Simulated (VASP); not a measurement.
Set up this calculation in VASP 6.6.1, as the native input.

- Task: relaxation of cell and atoms
- Functional: PBE
- Potentials or basis: VASP PAW PBE potentials, release 64 (Ni, F)
- Cutoff: 600 eV
- k mesh: 6 × 6 × 4
- Occupations: gaussian, width 0.1 eV
- Spin: collinear spin, ferromagnetic start
- Starting moments: [1.0, 1.02, 1.02, 0.0, 0.0] μB
- Dipole correction: no
- Further INCAR settings: ALGO = Normal; EDIFF = 1e-06; IBRION = 2; EDIFFG = -0.04; NSW = 90; ISIF = 3

The structure of Ni3F2 lies in POSCAR:

```
Ni3F2
1.0
    3.3194695048      0.0000000000      0.0000000000
   -1.6597347524      2.8747449182      0.0000000000
    0.0000000000      0.0000000000      5.1645553462
Ni F
3 2
Direct
    0.0000000000      0.0000000000      0.0000000000
    0.3333333333      0.6666666667      0.6450000000
    0.6666666667      0.3333333333      0.3550000000
    0.3333333333      0.6666666667      0.2450000000
    0.6666666667      0.3333333333      0.7550000000
```

These files were run (other wordings do the same):

INCAR

```
SYSTEM = Ni3F2
ALGO = Normal ; EDIFF = 1E-6
EDIFFG = -0.04 ; ENCUT = 600
GGA = PE ; IBRION = 2
ISIF = 3 ; ISMEAR = 0
ISPIN = 2 ; LASPH = .True.
LCHARG = .False. ; LMAXMIX = 4
LORBIT = 11 ; LREAL = .False.
LWAVE = .False. ; MAGMOM = 1 1.02 1.02 0 0
NELM = 150 ; NSW = 90
PREC = Accurate ; SIGMA = 0.1
```

KPOINTS

```
k-points
0
Gamma
  6 6 4
  0 0 0
```

Potentials or basis: VASP PAW PBE potentials, release 64 (Ni, F).

Run with:

```console
$ cat potpaw_PBE.64/Ni/POTCAR potpaw_PBE.64/F/POTCAR > POTCAR
$ mpirun -np 1 vasp_std > vasp.out
```

It gave:

```
Relaxed volume                                        : 11.78 Å³/atom
Relaxed cell                                          : a = 3.091 Å, b = 3.091 Å, c = 7.120 Å, α = 90.00°, β = 90.00°, γ = 120.00°
Space group after relaxing (to 0.1 Å)                 : P-3m1 (No. 164)
Energy gained by relaxing                             : 661.1 meV/atom
Ionic steps                                           : 28
Pressure after relaxing                               : 0.0 GPa
Largest force after relaxing                          : 0.027 eV/Å
Net moment                                            : 3.08 μB per cell
Site moments                                          : Ni +1.38, +0.76 (each value once); F +0.09 μB
Valence electrons inside the program's atomic spheres : Ni 8.92, 9.07 (each value once); F 6.09
```

Caveat: the k points lie up to 0.39 Å⁻¹ apart in the final cell; the volume moved by over 15 % at a fixed basis, so the end points are rough.

Run time: 40 min on 1 thread of Intel(R) Xeon(R) 6975P-C (Granite Rapids) (shared host), peak memory 0.24 GiB.
